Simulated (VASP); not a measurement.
# Co (P6_3/mmc) in VASP: a series of runs

Runs on Co. Level: PBE. Tasks: single point.

Everything below comes from runs of VASP 6.6.1. Logs are shortened: lines on timing, memory, paths and dates and some standing lists are left out, and cuts for length are marked.

**1. The cell of the first run**

Symmetry: P6_3/mmc, No. 194, hexagonal system. Conventional cell: a = 2.257 Å, b = 2.257 Å, c = 3.652 Å, α = 90.00°, β = 90.00°, γ = 120.00°. Co (site symmetry -6m2) has 12 Co at 2.24 to 2.26 Å within 3.0 Å.

**2. Single point, PBE**

INCAR

```
  PREC = Accurate
  ENCUT = 520
  EDIFF = 1E-7
  ISMEAR = -1
  SIGMA = 0.05
  LREAL = False
  LASPH = True
  NELM = 60
  ALGO = Normal
  ISIF = 2
  LWAVE = False
  LCHARG = False
  GGA = PE
  NBANDS = 16
```

KPOINTS

```
regular mesh
0
Gamma
  17 17 10
```

POSCAR

```
Co
1.0
    2.2574742427      0.0000000000      0.0000000000
   -1.1287371214      1.9550300425      0.0000000000
    0.0000000000      0.0000000000      3.6522237537
Co
2
Direct
    0.3333333333      0.6666666667      0.2500000000
    0.6666666667      0.3333333333      0.7500000000
```

Potentials or basis: VASP PAW PBE potentials, release 64 (Co).

Started as:

```bash
cat potpaw_PBE.64/Co/POTCAR > POTCAR
mpirun -np 1 vasp_std > vasp.out
```

OUTCAR:

```text
PREC = Accurate
   ENCUT = 520
   EDIFF = 1E-7
   ISMEAR = -1
   LREAL = False
   LASPH = True
   NELM = 60
   ISIF = 2
   GGA = PE

 ion  position               nearest neighbor table
   1  0.333  0.667  0.250-   2 2.24   2 2.24   2 2.24   2 2.24   2 2.24   2 2.24
   2  0.667  0.333  0.750-   1 2.24   1 2.24   1 2.24   1 2.24   1 2.24   1 2.24

  LATTYP: Found a hexagonal cell.
 ALAT       =     2.2574742427
 C/A-ratio  =     1.6178362901

  Lattice vectors:

 A1 = (   2.2574742427,   0.0000000000,   0.0000000000)
 A2 = (  -1.1287371214,   1.9550300425,   0.0000000000)
 A3 = (   0.0000000000,   0.0000000000,   3.6522237537)

Analysis of symmetry for initial positions (statically):
=====================================================================
 Subroutine PRICEL returns:
 Original cell was already a primitive cell.

 Routine SETGRP: Setting up the symmetry group for a
 hexagonal supercell.

 Subroutine GETGRP returns: Found 24 space group operations
 (whereof 12 operations were pure point group operations)
 out of a pool of 24 trial point group operations.

The static configuration has the point symmetry D_3d.
 The point group associated with its full space group is D_6h.

Analysis of symmetry for dynamics (positions and initial velocities):
=====================================================================
 Subroutine PRICEL returns:
 Original cell was already a primitive cell.

 Routine SETGRP: Setting up the symmetry group for a
 hexagonal supercell.

 Subroutine GETGRP returns: Found 24 space group operations
 (whereof 12 operations were pure point group operations)
 out of a pool of 24 trial point group operations.

The dynamic configuration has the point symmetry D_3d.
 The point group associated with its full space group is D_6h.

 Subroutine INISYM returns: Found 24 space group operations
 (whereof 12 operations are pure point group operations),
 and found     1 'primitive' translations

----------------------------------------------------------------------------------------

                                     Primitive cell

  volume of cell :      16.1188

  direct lattice vectors                    reciprocal lattice vectors
     2.257474243  0.000000000  0.000000000     0.442972939  0.255750546  0.000000000
[... 77 lines left out ...]
   PREC   = accura    normal or accurate (medium, high low for compatibility)
   ISTART =      0    job   : 0-new  1-cont  2-samecut
   ICHARG =      2    charge: 1-file 2-atom 10-const
   ISPIN  =      1    spin polarized calculation?
   LNONCOLLINEAR =      F non collinear calculations
   LSORBIT =      F    spin-orbit coupling
   LASPH  =      T    aspherical Exc in radial PAW
   ENCUT  =  520.0 eV  38.22 Ry    6.18 a.u.   4.20  4.20  6.79*2*pi/ulx,y,z
   NELM   =     60;   NELMIN=  2; NELMDL= -5     # of ELM steps
   EDIFF  = 0.1E-06   stopping-criterion for ELM
   LREAL  =      F    real-space projection
   EDIFFG = 0.1E-05   stopping-criterion for IOM
   NSW    =      0    number of steps for IOM
   IBRION =     -1    ionic relax: 0-MD 1-quasi-New 2-CG
   NFREE  =      0    steps in history (QN), initial steepest desc. (CG)
   ISIF   =      2    stress and relaxation
   ISYM   =      2    0-nonsym 1-usesym 2-fastsym
   POTIM  = 0.5000    time-step for ionic-motion
   TEBEG  =    0.0;   TEEND  =   0.0 temperature during run
   PSTRESS=    0.0 pullay stress
   NELECT =      18.0000    total number of electrons
   NUPDOWN=      -1.0000    fix difference up-down
   EMIN   =  10.00;   EMAX   =-10.00  energy-range for DOS
   EFERMI =   0.00;   METHOD = LEGACY
   ISMEAR =    -1;   SIGMA  =   0.05  broadening in eV -4-tet -1-fermi 0-gaus
   EFERMI_NEDOS =   21; number of points for ismear=-14 and -15
   IALGO  =     38    algorithm
   IMIX   =      4    mixing-type and parameters
     AMIX     =   0.40;   BMIX     =  1.00
     AMIX_MAG =   1.60;   BMIX_MAG =  1.00
  volume/ion in A,a.u.               =       8.06        54.39
  Fermi-wavevector in a.u.,A,eV,Ry     =   1.698457  3.209618 39.249473  2.884755
  Thomas-Fermi vector in A             =   2.778953
   LORBIT       =      0    0 simple, 1 ext, 2 COOP (PROOUT), +10 PAW based schemes
   GGA     = PE    functional components
   LHFCALC =     F    Hartree Fock is set to
   AEXX    =    0.0000 exact exchange contribution
   IVDW    =     0    specifies the selected vdW correction
   LEPSILON=     F    determine dielectric tensor
   LRPA    =     F    only Hartree local field effects (RPA)
 non-spin polarized calculation
  energy-cutoff  :      520.00
  volume of cell :       16.12
 maximum number of plane-waves:       458
 NGX is ok and might be reduce to    18
   NGX =  9   NGY =  9   NGZ = 13

 number of electron      18.0000013 magnetization

 Free energy of the ion-electron system (eV)
  ---------------------------------------------------
  ext. energy  EPLUGINS =         0.00000000
  ---------------------------------------------------
  free energy    TOTEN  =       -12.44202117 eV

  energy without entropy =      -12.41002915  energy(sigma->0) =      -12.42602516

 E-fermi :  15.4095     XC(G=0): -15.2719

 val. band max:       15.4086095141   @ k =   0.3529   0.0588   0.0000
 cond. band min:      15.4103264015   @ k =   0.4706   0.0588   0.2000
 fundamental gap:      0.0017168874
 Fermi energy:        15.4094842208

 k-point     1 :       0.0000    0.0000    0.0000
  band No.  band energies     occupation
      1       4.4623      2.00000
      2       8.7195      2.00000
      3      12.5940      2.00000
      4      12.6412      2.00000
      5      12.6412      2.00000
      6      13.1788      2.00000
[... 433 lines left out ...]
      3      10.5322      2.00000
      4      10.8114      2.00000
      5      12.3754      2.00000
      6      12.7324      2.00000
[... 8 lines left out ...]
     15      31.8724      0.00000
     16      37.9536      0.00000

 [... further k-points ...]
[... 5 lines left out ...]
  --------------------------------------------------------------------------------------
  -------------------------------------------------------------------------------------
  Total       11.0874542     11.0874542     11.0756053     -0.0000000      0.0000000      0.0000000
  in kB     1102.0690431   1102.0690430   1100.8912906     -0.0000000      0.0000000      0.0000000
  external PRESSURE =    1101.6764589 kB  Pullay stress =       0.0000000 kB

 VOLUME and BASIS-vectors are now :
 -----------------------------------------------------------------------------
  energy-cutoff  :      520.00
  volume of cell :       16.12
      direct lattice vectors                 reciprocal lattice vectors
     2.257474243  0.000000000  0.000000000     0.442972939  0.255750546  0.000000000
    -1.128737121  1.955030043  0.000000000     0.000000000  0.511501091  0.000000000
     0.000000000  0.000000000  3.652223754     0.000000000  0.000000000  0.273805787

 POSITION                                       TOTAL-FORCE (eV/Angst)
 -----------------------------------------------------------------------------------
     -0.00000      1.30335      0.91306        -0.000000      0.000000      0.000000
      1.12874      0.65168      2.73917         0.000000     -0.000000      0.000000
 -----------------------------------------------------------------------------------
    total drift:                                0.000000     -0.000000     -0.000000

  FREE ENERGIE OF THE ION-ELECTRON SYSTEM (eV)
  ---------------------------------------------------
  free  energy   TOTEN  =       -12.4420211746 eV

  energy  without entropy=      -12.4100291468  energy(sigma->0) =      -12.42602516
```

OSZICAR:

```text
N       E                     dE             d eps       ncg     rms          rms(c)
DAV:   1     0.748163594346E+02    0.74816E+02   -0.84965E+03  6656   0.166E+03
DAV:   2    -0.121829903389E+02   -0.86999E+02   -0.79502E+02  6400   0.247E+02
DAV:   3    -0.144961127406E+02   -0.23131E+01   -0.22704E+01  7720   0.534E+01
DAV:   4    -0.145349091303E+02   -0.38796E-01   -0.38786E-01  8832   0.543E+00
DAV:   5    -0.145353682050E+02   -0.45907E-03   -0.45906E-03  7832   0.545E-01    0.207E+01
DAV:   6    -0.126294061291E+02    0.19060E+01   -0.57101E+00  7432   0.548E+01    0.474E+00
DAV:   7    -0.124932722086E+02    0.13613E+00   -0.41650E-01  8080   0.130E+01    0.361E+00
DAV:   8    -0.124433679734E+02    0.49904E-01   -0.12243E-02 10592   0.213E+00    0.523E-01
DAV:   9    -0.124420990724E+02    0.12689E-02   -0.10934E-03  6896   0.434E-01    0.161E-01
DAV:  10    -0.124420407404E+02    0.58332E-04   -0.19494E-05  8288   0.424E-02    0.482E-02
DAV:  11    -0.124420211283E+02    0.19612E-04   -0.19723E-06  8112   0.230E-02    0.342E-03
DAV:  12    -0.124420215936E+02   -0.46526E-06   -0.62146E-08  4824   0.542E-03    0.169E-03
DAV:  13    -0.124420212995E+02    0.29406E-06   -0.36696E-08  3856   0.244E-03    0.782E-04
DAV:  14    -0.124420211753E+02    0.12429E-06   -0.53439E-09  3536   0.989E-04    0.504E-05
DAV:  15    -0.124420211746E+02    0.67757E-09   -0.24121E-09  3496   0.704E-04
   1 F= -.12442021E+02 E0= -.12426025E+02  d E =-.319920E-01
```

Run time: 45 s. Hardware: 1 thread of Intel Xeon Platinum 8488C (Sapphire Rapids), shared host; peak memory 0.16 GiB.

What came out:

```yaml
Free_energy: -12.4420 eV
Pressure: 110.2 GPa
Band_gap_on_the_k_mesh: zero (bands 9 and 10 overlap by 2.19 eV)
```

Caveat: the cell stands under pressure; the run has no spin polarisation.

**3. Single point, PBE**

This run uses another cell than the first one, of 9.09 Å³/atom.

INCAR

```
  PREC = Accurate
  ENCUT = 520
  EDIFF = 1E-7
  ISMEAR = -1
  SIGMA = 0.05
  LREAL = False
  LASPH = True
  NELM = 100
  ALGO = Normal
  ISIF = 2
  LWAVE = False
  LCHARG = True
  GGA = PE
  LELF = True
  LVHAR = True
  NBANDS = 16
```

KPOINTS

```
Automatic mesh
0
Gamma
  17 17 10
```

POSCAR

```
Co
1.0
    2.3510116202      0.0000000000      0.0000000000
   -1.1755058101      2.0360357877      0.0000000000
    0.0000000000      0.0000000000      3.7991067989
Co
2
Direct
    0.3333333333      0.6666666667      0.2500000000
    0.6666666667      0.3333333333      0.7500000000
```

Potentials or basis: VASP PAW PBE potentials, release 64 (Co).

Started as:

```bash
cat potpaw_PBE.64/Co/POTCAR > POTCAR
mpirun -np 1 vasp_std > vasp.out
```

OUTCAR:

```text
PREC = Accurate
   ENCUT = 520
   EDIFF = 1E-7
   ISMEAR = -1
   LREAL = False
   LASPH = True
   NELM = 100
   ISIF = 2
   GGA = PE

 ion  position               nearest neighbor table
   1  0.333  0.667  0.250-   2 2.33   2 2.33   2 2.33   2 2.33   2 2.33   2 2.33
   2  0.667  0.333  0.750-   1 2.33   1 2.33   1 2.33   1 2.33   1 2.33   1 2.33

  LATTYP: Found a hexagonal cell.
 ALAT       =     2.3510116202
 C/A-ratio  =     1.6159455641

  Lattice vectors:

 A1 = (   2.3510116202,   0.0000000000,   0.0000000000)
 A2 = (  -1.1755058101,   2.0360357877,   0.0000000000)
 A3 = (   0.0000000000,   0.0000000000,   3.7991067989)

Analysis of symmetry for initial positions (statically):
=====================================================================
 Subroutine PRICEL returns:
 Original cell was already a primitive cell.

 Routine SETGRP: Setting up the symmetry group for a
 hexagonal supercell.

 Subroutine GETGRP returns: Found 24 space group operations
 (whereof 12 operations were pure point group operations)
 out of a pool of 24 trial point group operations.

The static configuration has the point symmetry D_3d.
 The point group associated with its full space group is D_6h.

Analysis of symmetry for dynamics (positions and initial velocities):
=====================================================================
 Subroutine PRICEL returns:
 Original cell was already a primitive cell.

 Routine SETGRP: Setting up the symmetry group for a
 hexagonal supercell.

 Subroutine GETGRP returns: Found 24 space group operations
 (whereof 12 operations were pure point group operations)
 out of a pool of 24 trial point group operations.

The dynamic configuration has the point symmetry D_3d.
 The point group associated with its full space group is D_6h.

 Subroutine INISYM returns: Found 24 space group operations
[... 106 lines left out ...]
   TEBEG  =    0.0;   TEEND  =   0.0 temperature during run
   PSTRESS=    0.0 pullay stress
   NELECT =      18.0000    total number of electrons
   NUPDOWN=      -1.0000    fix difference up-down
   EMIN   =  10.00;   EMAX   =-10.00  energy-range for DOS
   EFERMI =   0.00;   METHOD = LEGACY
   ISMEAR =    -1;   SIGMA  =   0.05  broadening in eV -4-tet -1-fermi 0-gaus
   EFERMI_NEDOS =   21; number of points for ismear=-14 and -15
   IALGO  =     38    algorithm
   IMIX   =      4    mixing-type and parameters
     AMIX     =   0.40;   BMIX     =  1.00
     AMIX_MAG =   1.60;   BMIX_MAG =  1.00
  volume/ion in A,a.u.               =       9.09        61.36
  Fermi-wavevector in a.u.,A,eV,Ry     =   1.631518  3.083121 36.216665  2.661850
  Thomas-Fermi vector in A             =   2.723640
   LORBIT       =      0    0 simple, 1 ext, 2 COOP (PROOUT), +10 PAW based schemes
   GGA     = PE    functional components
   LHFCALC =     F    Hartree Fock is set to
   AEXX    =    0.0000 exact exchange contribution
   IVDW    =     0    specifies the selected vdW correction
   LEPSILON=     F    determine dielectric tensor
   LRPA    =     F    only Hartree local field effects (RPA)
 non-spin polarized calculation
  energy-cutoff  :      520.00
  volume of cell :       18.19
 maximum number of plane-waves:       513
 NGX is ok and might be reduce to    18
   NGX =  9   NGY =  9   NGZ = 15

 number of electron      18.0000009 magnetization

 Free energy of the ion-electron system (eV)
  ---------------------------------------------------
  ext. energy  EPLUGINS =         0.00000000
  ---------------------------------------------------
  free energy    TOTEN  =       -13.37971587 eV

  energy without entropy =      -13.34090230  energy(sigma->0) =      -13.36030908

 E-fermi :  13.0789     XC(G=0): -14.4972

 val. band max:       13.0744138430   @ k =   0.3529   0.1176   0.2000
 cond. band min:      13.0813638182   @ k =   0.3529   0.0588   0.0000
 fundamental gap:      0.0069499752
 Fermi energy:        13.0788863222

 k-point     1 :       0.0000    0.0000    0.0000
  band No.  band energies     occupation
      1       3.0224      2.00000
      2       7.3257      2.00000
      3      10.7367      2.00000
      4      10.7765      2.00000
      5      10.7765      2.00000
      6      11.2214      2.00000
[... 433 lines left out ...]
      3       8.9745      2.00000
      4       9.2366      2.00000
      5      10.5527      2.00000
      6      10.8403      2.00000
[... 8 lines left out ...]
     15      27.9852      0.00000
     16      34.4568      0.00000

 [... further k-points ...]
[... 5 lines left out ...]
  --------------------------------------------------------------------------------------
  -------------------------------------------------------------------------------------
  Total        4.7771977      4.7771977      4.7666925      0.0000000      0.0000000     -0.0000000
  in kB      420.8837064    420.8837064    419.9581694      0.0000000      0.0000000     -0.0000000
  external PRESSURE =     420.5751941 kB  Pullay stress =       0.0000000 kB

 VOLUME and BASIS-vectors are now :
 -----------------------------------------------------------------------------
  energy-cutoff  :      520.00
  volume of cell :       18.19
      direct lattice vectors                 reciprocal lattice vectors
     2.351011620  0.000000000  0.000000000     0.425348812  0.245575251  0.000000000
    -1.175505810  2.036035788  0.000000000     0.000000000  0.491150502  0.000000000
     0.000000000  0.000000000  3.799106799     0.000000000  0.000000000  0.263219765

 POSITION                                       TOTAL-FORCE (eV/Angst)
 -----------------------------------------------------------------------------------
     -0.00000      1.35736      0.94978         0.000000      0.000000      0.000000
      1.17551      0.67868      2.84933        -0.000000      0.000000      0.000000
 -----------------------------------------------------------------------------------
    total drift:                                0.000000     -0.000000     -0.000000

  FREE ENERGIE OF THE ION-ELECTRON SYSTEM (eV)
  ---------------------------------------------------
  free  energy   TOTEN  =       -13.3797158722 eV

  energy  without entropy=      -13.3409022965  energy(sigma->0) =      -13.36030908
```

OSZICAR:

```text
N       E                     dE             d eps       ncg     rms          rms(c)
DAV:   1     0.743432744283E+02    0.74343E+02   -0.84241E+03  6616   0.160E+03
DAV:   2    -0.134490769859E+02   -0.87792E+02   -0.80448E+02  6360   0.243E+02
DAV:   3    -0.157102387422E+02   -0.22612E+01   -0.22157E+01  7680   0.531E+01
DAV:   4    -0.157475927458E+02   -0.37354E-01   -0.37345E-01  8976   0.526E+00
DAV:   5    -0.157478864596E+02   -0.29371E-03   -0.29371E-03  7728   0.447E-01    0.173E+01
DAV:   6    -0.136352455602E+02    0.21126E+01   -0.82417E+00  7136   0.637E+01    0.392E+00
DAV:   7    -0.134267444153E+02    0.20850E+00   -0.85819E-01  7928   0.189E+01    0.266E+00
DAV:   8    -0.133836352668E+02    0.43109E-01   -0.16676E-02 10264   0.245E+00    0.676E-01
DAV:   9    -0.133796903856E+02    0.39449E-02   -0.10185E-03  8008   0.357E-01    0.536E-02
DAV:  10    -0.133797183036E+02   -0.27918E-04   -0.80818E-05  7936   0.103E-01    0.321E-02
DAV:  11    -0.133797148215E+02    0.34820E-05   -0.33207E-06  9648   0.348E-02    0.854E-03
DAV:  12    -0.133797153791E+02   -0.55753E-06   -0.80104E-07  7832   0.184E-02    0.359E-03
DAV:  13    -0.133797159413E+02   -0.56218E-06   -0.15392E-08  3960   0.219E-03    0.820E-04
DAV:  14    -0.133797158722E+02    0.69030E-07   -0.12769E-08  3568   0.221E-03
   1 F= -.13379716E+02 E0= -.13360309E+02  d E =-.388136E-01
```

It took 62 s on 1 thread of Intel Xeon Platinum 8488C (Sapphire Rapids), shared host; peak memory 0.16 GiB.

What came out:

- Free energy: -13.3797 eV
- Pressure: 42.1 GPa
- Band gap on the k mesh: zero (bands 9 and 10 overlap by 1.83 eV)

Stress tensor (GPa, compression positive):
```
42.09  0.00  0.00
 0.00 42.09  0.00
 0.00  0.00 42.00
```

Caveat: the cell stands under pressure; the run has no spin polarisation. Spin polarisation is off, so any magnetic state and its effect on volume and gap are missing.

**4. Single point, PBE (9.09 Å³/atom)**

This run uses another cell than the first one, of 9.09 Å³/atom.

INCAR

```
SYSTEM = Co
PREC = Accurate
ENCUT = 520
EDIFF = 1E-7
ISMEAR = -1
SIGMA = 0.05
LREAL = .FALSE.
LASPH = .TRUE.
NELM = 80
ALGO = Normal
ISIF = 2
LWAVE = .FALSE.
LCHARG = .FALSE.
GGA = PE
NBANDS = 16
```

KPOINTS

```
regular mesh
0
G
  17 17 10
  0 0 0
```

POSCAR is that of step 3.

Started as:

```bash
cat potpaw_PBE.64/Co/POTCAR > POTCAR
mpirun -np 1 vasp_std > vasp.out
```

It took 58 s on 1 thread of Intel Xeon Platinum 8488C (Sapphire Rapids), shared host; peak memory 0.16 GiB.

The run converged. Its results:

```yaml
Free_energy: -13.3797 eV
Pressure: 42.1 GPa
Band_gap_on_the_k_mesh: zero (bands 9 and 10 overlap by 1.83 eV)
```

Stress tensor (GPa, compression positive):
```
42.09  0.00  0.00
 0.00 42.09  0.00
 0.00  0.00 42.00
```

Levels at points of the mesh, in eV from the Fermi level:
| k point | band 7 | band 8 | band 9 | band 10 | band 11 | band 12 |
| --- | --- | --- | --- | --- | --- | --- |
| (0.00, 0.00, 0.00) | -1.86 | -1.39 | -1.39 | -0.23 | 0.11 | 0.11 |
| (0.00, 0.00, 0.50) | -2.39 | -2.39 | -0.30 | -0.30 | -0.30 | -0.30 |

Caveat: the cell stands under pressure; the run has no spin polarisation. Spin polarisation is off, so any magnetic state and its effect on volume and gap are missing.
